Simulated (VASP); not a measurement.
Nb2Ag3, 5 atoms in the cell. It takes space group P4/mmm (No. 123, tetragonal). The conventional cell has a = 5.396 Å, b = 5.396 Å, c = 4.673 Å, α = 90.00°, β = 90.00°, γ = 90.00°. Within 3.1 Å of Nb (site symmetry 4/mmm) lie 2 Nb at 2.34 Å. Nb (site symmetry 4/mmm) has 2 Nb at 2.34 Å and 4 Ag at 2.70 Å within 3.1 Å. Ag (site symmetry mmm) has 6 Nb at 2.70 to 3.57 Å and 2 Ag at 2.70 Å within 3.6 Å. Ag (site symmetry 4/mmm) has 4 Ag at 2.70 Å within 3.6 Å. The cell was generated, and may not be a known phase.

| Item | Value |
| --- | --- |
| Program | VASP 6.6.1 |
| Task | single point |
| Functional | PBE |
| Potentials or basis | VASP PAW PBE potentials, release 64 (Nb_sv, Ag) |
| Cutoff | 500 eV |
| k mesh | 4 × 4 × 4 |
| Occupations | gaussian, width 0.1 eV |
| Spin | collinear spin |
| Starting moments | [1.0, 1.0, 0.0, 0.0, 0.0] μB |
| Dipole correction | no |
| Further INCAR settings | ALGO = Normal; EDIFF = 1e-06; NBANDS = 42 |

Potentials or basis: VASP PAW PBE potentials, release 64 (Nb_sv, Ag).

Command:

```bash
$ cat potpaw_PBE.64/Nb_sv/POTCAR potpaw_PBE.64/Ag/POTCAR > POTCAR
$ mpirun -np 1 vasp_std > vasp.out
```

Hardware: 1 thread of Oxide Virtual Turin-like Processor, on a shared host.

Problem. How long does it take, and how much memory?

Solution. Wall time 5.6 min on 1 thread of Oxide Virtual Turin-like Processor (shared host), peak memory 0.32 GiB. Counts: scf iterations 16, k points 18.
